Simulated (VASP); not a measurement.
# B5Ru3 (P-6m2) in VASP: notebook, part 3 of 3

VASP 6.6.1. The steps go on from the part before.

## (5) Single point, PBE

This run uses another cell than the first one, of 9.27 Å³/atom, 1.002 times its volume.

Input file INCAR:

```
SYSTEM = B5Ru3
  PREC = Accurate
  ENCUT = 520
  EDIFF = 1E-6
  ISMEAR = 0
  SIGMA = 0.2
  LREAL = .False.
  LASPH = .True.
  NELM = 60
  ALGO = Normal
  ISIF = 2
  LWAVE = .False.
  LCHARG = .False.
  GGA = PE
  NBANDS = 38
```

Input file KPOINTS:

```
Automatic mesh
0
Gamma
  12 12 2
  0 0 0
```

Input file POSCAR:

```
B5Ru3
1.0
    2.9228541185      0.0000000000      0.0000000000
   -1.4614270592      2.5312659181      0.0000000000
    0.0000000000      0.0000000000     10.0276388354
B Ru
5 3
Direct
    0.3333333333      0.6666666667      0.6425964659
    0.6666666667      0.3333333333      0.7202573855
    0.3333333333      0.6666666667      0.3574035341
    0.6666666667      0.3333333333      0.2797426145
    0.6666666667      0.3333333333      0.0000000000
    0.3333333333      0.6666666667      0.1405821830
    0.3333333333      0.6666666667      0.8594178170
    0.6666666667      0.3333333333      0.5000000000
```

Potentials or basis: VASP PAW PBE potentials, release 64 (B, Ru_pv).

Launch:

```console
$ cat potpaw_PBE.64/B/POTCAR potpaw_PBE.64/Ru_pv/POTCAR > POTCAR
$ mpirun -np 1 vasp_std > vasp.out
```

OUTCAR:

```text
SYSTEM = B5Ru3
   PREC = Accurate
   ENCUT = 520
   EDIFF = 1E-6
   ISMEAR = 0
   LREAL = .False.
   LASPH = .True.
   NELM = 60
   ISIF = 2
   GGA = PE

 ion  position               nearest neighbor table
   1  0.333  0.667  0.643-   2 1.86   2 1.86   2 1.86   7 2.17   8 2.21   8 2.21   8 2.21
   2  0.667  0.333  0.720-   1 1.86   1 1.86   1 1.86   7 2.19   7 2.19   7 2.19   8 2.21
   3  0.333  0.667  0.357-   4 1.86   4 1.86   4 1.86   6 2.17   8 2.21   8 2.21   8 2.21
   4  0.667  0.333  0.280-   3 1.86   3 1.86   3 1.86   6 2.19   6 2.19   6 2.19   8 2.21
   5  0.667  0.333  0.000-   6 2.20   7 2.20   6 2.20   7 2.20   6 2.20   7 2.20
   6  0.333  0.667  0.141-   3 2.17   4 2.19   4 2.19   4 2.19   5 2.20   5 2.20   5 2.20   7 2.82

   7  0.333  0.667  0.859-   1 2.17   2 2.19   2 2.19   2 2.19   5 2.20   5 2.20   5 2.20   6 2.82

   8  0.667  0.333  0.500-   2 2.21   4 2.21   1 2.21   3 2.21   1 2.21   3 2.21   3 2.21   1 2.21

  LATTYP: Found a hexagonal cell.
 ALAT       =     2.9228541185
 C/A-ratio  =     3.4307695249

  Lattice vectors:

 A1 = (   2.9228541185,   0.0000000000,   0.0000000000)
 A2 = (  -1.4614270592,   2.5312659181,   0.0000000000)
 A3 = (   0.0000000000,   0.0000000000,  10.0276388354)

Analysis of symmetry for initial positions (statically):
=====================================================================
 Subroutine PRICEL returns:
 Original cell was already a primitive cell.

 Routine SETGRP: Setting up the symmetry group for a
 hexagonal supercell.

 Subroutine GETGRP returns: Found 12 space group operations
 (whereof 12 operations were pure point group operations)
 out of a pool of 24 trial point group operations.

The static configuration has the point symmetry D_3h.

Analysis of symmetry for dynamics (positions and initial velocities):
=====================================================================
 Subroutine PRICEL returns:
 Original cell was already a primitive cell.

 Routine SETGRP: Setting up the symmetry group for a
 hexagonal supercell.

 Subroutine GETGRP returns: Found 12 space group operations
 (whereof 12 operations were pure point group operations)
 out of a pool of 24 trial point group operations.

The dynamic configuration has the point symmetry D_3h.

 Subroutine INISYM returns: Found 12 space group operations
 (whereof 12 operations are pure point group operations),
 and found     1 'primitive' translations

----------------------------------------------------------------------------------------

                                     Primitive cell

  volume of cell :      74.1897

  direct lattice vectors                    reciprocal lattice vectors
     2.922854119  0.000000000  0.000000000     0.342131341  0.197529622  0.000000000
    -1.461427059  2.531265918  0.000000000     0.000000000  0.395059244  0.000000000
     0.000000000  0.000000000 10.027638835     0.000000000  0.000000000  0.099724373

  length of vectors
     2.922854119  2.922854118 10.027638835     0.395059244  0.395059244  0.099724373

  position of ions in fractional coordinates (direct lattice)
     0.333333333  0.666666667  0.642596466
     0.666666667  0.333333333  0.720257385
     0.333333333  0.666666667  0.357403534
     0.666666667  0.333333333  0.279742615
[... 49 lines left out ...]
  0.416667 -0.000000  0.000000      6.000000
[... 16 lines left out ...]
  0.250000 -0.000000  0.500000      6.000000
  0.333333  0.000000  0.500000      6.000000
 [... further k-points ...]
   k-points           NKPTS =     38   k-points in BZ     NKDIM =     38   number of bands    NBANDS=     38
   number of dos      NEDOS =    301   number of ions     NIONS =      8
   total plane-waves  NPLWV =  46080
   dimension x,y,z NGX =    24 NGY =   24 NGZ =   80
   dimension x,y,z NGXF=    48 NGYF=   48 NGZF=  160
   ions per type =               5   3
   NGX,Y,Z   is equivalent  to a cutoff of  13.65, 13.65, 13.26 a.u.
   NGXF,Y,Z  is equivalent  to a cutoff of  27.30, 27.30, 26.53 a.u.
 SYSTEM =  B5Ru3
   PREC   = accura    normal or accurate (medium, high low for compatibility)
   ISTART =      0    job   : 0-new  1-cont  2-samecut
   ICHARG =      2    charge: 1-file 2-atom 10-const
   ISPIN  =      1    spin polarized calculation?
   LNONCOLLINEAR =      F non collinear calculations
   LSORBIT =      F    spin-orbit coupling
   LASPH  =      T    aspherical Exc in radial PAW
   ENCUT  =  520.0 eV  38.22 Ry    6.18 a.u.   5.43  5.43 18.64*2*pi/ulx,y,z
   NELM   =     60;   NELMIN=  2; NELMDL= -5     # of ELM steps
   EDIFF  = 0.1E-05   stopping-criterion for ELM
   LREAL  =      F    real-space projection
   EDIFFG = 0.1E-04   stopping-criterion for IOM
   NSW    =      0    number of steps for IOM
   IBRION =     -1    ionic relax: 0-MD 1-quasi-New 2-CG
   NFREE  =      0    steps in history (QN), initial steepest desc. (CG)
   ISIF   =      2    stress and relaxation
   ISYM   =      2    0-nonsym 1-usesym 2-fastsym
   POTIM  = 0.5000    time-step for ionic-motion
   TEBEG  =    0.0;   TEEND  =   0.0 temperature during run
   PSTRESS=    0.0 pullay stress
   NELECT =      57.0000    total number of electrons
   NUPDOWN=      -1.0000    fix difference up-down
   EMIN   =  10.00;   EMAX   =-10.00  energy-range for DOS
   EFERMI =   0.00;   METHOD = LEGACY
   ISMEAR =     0;   SIGMA  =   0.20  broadening in eV -4-tet -1-fermi 0-gaus
   EFERMI_NEDOS =   21; number of points for ismear=-14 and -15
   IALGO  =     38    algorithm
   IMIX   =      4    mixing-type and parameters
     AMIX     =   0.40;   BMIX     =  1.00
     AMIX_MAG =   1.60;   BMIX_MAG =  1.00
  volume/ion in A,a.u.               =       9.27        62.58
  Fermi-wavevector in a.u.,A,eV,Ry     =   1.499404  2.833462 30.588775  2.248212
  Thomas-Fermi vector in A             =   2.611038
   LORBIT       =      0    0 simple, 1 ext, 2 COOP (PROOUT), +10 PAW based schemes
   GGA     = PE    functional components
   LHFCALC =     F    Hartree Fock is set to
   AEXX    =    0.0000 exact exchange contribution
   IVDW    =     0    specifies the selected vdW correction
   LEPSILON=     F    determine dielectric tensor
   LRPA    =     F    only Hartree local field effects (RPA)
 non-spin polarized calculation
 Gauss-broadening in eV      SIGMA  =   0.20
  energy-cutoff  :      520.00
  volume of cell :       74.19
 maximum number of plane-waves:      2041
 NGX is ok and might be reduce to    24
   NGX = 11   NGY = 11   NGZ = 37

 number of electron      56.9999993 magnetization

 Free energy of the ion-electron system (eV)
  ---------------------------------------------------
  ext. energy  EPLUGINS =         0.00000000
  ---------------------------------------------------
  free energy    TOTEN  =       -63.73299542 eV

  energy without entropy =      -63.69094832  energy(sigma->0) =      -63.71197187

 E-fermi :  10.7883     XC(G=0): -13.2332

 val. band max:       10.7847937230   @ k =   0.4167   0.0833   0.0000
 cond. band min:      10.7896343121   @ k =   0.2500   0.2500   0.0000
 fundamental gap:      0.0048405891
 Fermi energy:        10.7882668541

 k-point     1 :       0.0000    0.0000    0.0000
  band No.  band energies     occupation
      1     -33.2727      2.00000
      2     -33.0496      2.00000
      3     -32.8599      2.00000
      4     -32.6436      2.00000
      5     -32.6436      2.00000
      6     -32.4020      2.00000
[... 973 lines left out ...]
     37      16.4966      0.00000
     38      16.7449      0.00000

 [... further k-points ...]

------------------------ aborting loop because EDIFF is reached ----------------------------------------

  FORCE on cell =-STRESS in cart. coord.  units (eV):
  Direction    XX          YY          ZZ          XY          YZ          ZX
  --------------------------------------------------------------------------------------
  -------------------------------------------------------------------------------------
  Total       -0.1837976     -0.1837976      0.2566723     -0.0000000      0.0000000      0.0000000
  in kB       -3.9692360     -3.9692360      5.5430145     -0.0000000      0.0000000      0.0000000
  external PRESSURE =      -0.7984859 kB  Pullay stress =       0.0000000 kB

 VOLUME and BASIS-vectors are now :
 -----------------------------------------------------------------------------
  energy-cutoff  :      520.00
  volume of cell :       74.19
      direct lattice vectors                 reciprocal lattice vectors
     2.922854119  0.000000000  0.000000000     0.342131341  0.197529622  0.000000000
    -1.461427059  2.531265918  0.000000000     0.000000000  0.395059244  0.000000000
     0.000000000  0.000000000 10.027638835     0.000000000  0.000000000  0.099724373

 POSITION                                       TOTAL-FORCE (eV/Angst)
 -----------------------------------------------------------------------------------
     -0.00000      1.68751      6.44373         0.000000      0.000000      0.021140
      1.46143      0.84376      7.22248         0.000000      0.000000     -0.020980
     -0.00000      1.68751      3.58391         0.000000      0.000000     -0.021140
      1.46143      0.84376      2.80516         0.000000      0.000000      0.020980
      1.46143      0.84376      0.00000         0.000000      0.000000      0.000000
     -0.00000      1.68751      1.40971        -0.000000     -0.000000     -0.039739
     -0.00000      1.68751      8.61793        -0.000000     -0.000000      0.039739
      1.46143      0.84376      5.01382        -0.000000      0.000000      0.000000
 -----------------------------------------------------------------------------------
    total drift:                                0.000000     -0.000000     -0.000000

  FREE ENERGIE OF THE ION-ELECTRON SYSTEM (eV)
  ---------------------------------------------------
  free  energy   TOTEN  =       -63.7329954196 eV

  energy  without entropy=      -63.6909483205  energy(sigma->0) =      -63.71197187
```

It took 1.7 min on 1 thread of Intel Xeon Platinum 8175M at 2.50GHz (Skylake/Cascade Lake), shared host; peak memory 0.24 GiB.

Results:

| Item | Value |
| --- | --- |
| Free energy | -63.7330 eV |
| Pressure | -0.1 GPa |
| Largest force | 0.040 eV/Å |

Forces in eV/Å, atoms in the order of the input:
```
B    0.000  0.000  0.021
B    0.000  0.000 -0.021
B    0.000  0.000 -0.021
B    0.000  0.000  0.021
B    0.000  0.000  0.000
Ru   0.000  0.000 -0.040
Ru   0.000  0.000  0.040
Ru   0.000  0.000  0.000
```

Stress tensor (GPa, compression positive):
```
-0.40  0.00  0.00
 0.00 -0.40  0.00
 0.00  0.00  0.55
```

## (6) Overview

| cell | k mesh | gap on the mesh (eV) | pressure (GPa) | largest force (eV/Å) |
| --- | --- | --- | --- | --- |
| a = 2.917, b = 2.917, c = 10.048 Å, angles 90.0, 90.0, 120.0°, 8 atoms | 6 × 6 × 2 | none | 0.2 | 0.03 |
| a = 2.916, b = 2.916, c = 10.117 Å, angles 90.0, 90.0, 120.0°, 8 atoms | 6 × 6 × 2 | none | -0.1 | 0.03 |
| a = 2.918, b = 2.918, c = 10.108 Å, angles 90.0, 90.0, 120.0°, 8 atoms | 12 × 12 × 2 | none | 0.0 | 0.02 |
| a = 2.923, b = 2.923, c = 10.028 Å, angles 90.0, 90.0, 120.0°, 8 atoms | 12 × 12 × 2 | none | -0.1 | 0.04 |

Alike in all rows: task single point; level PBE; potentials or basis VASP PAW PBE potentials, release 64 (B, Ru_pv); no spin polarisation; cutoff (eV) 520; smearing gaussian 0.2 eV.

Caveats: some runs use coarse meshes.

Absolute energies hang on the potentials; compare differences alone.
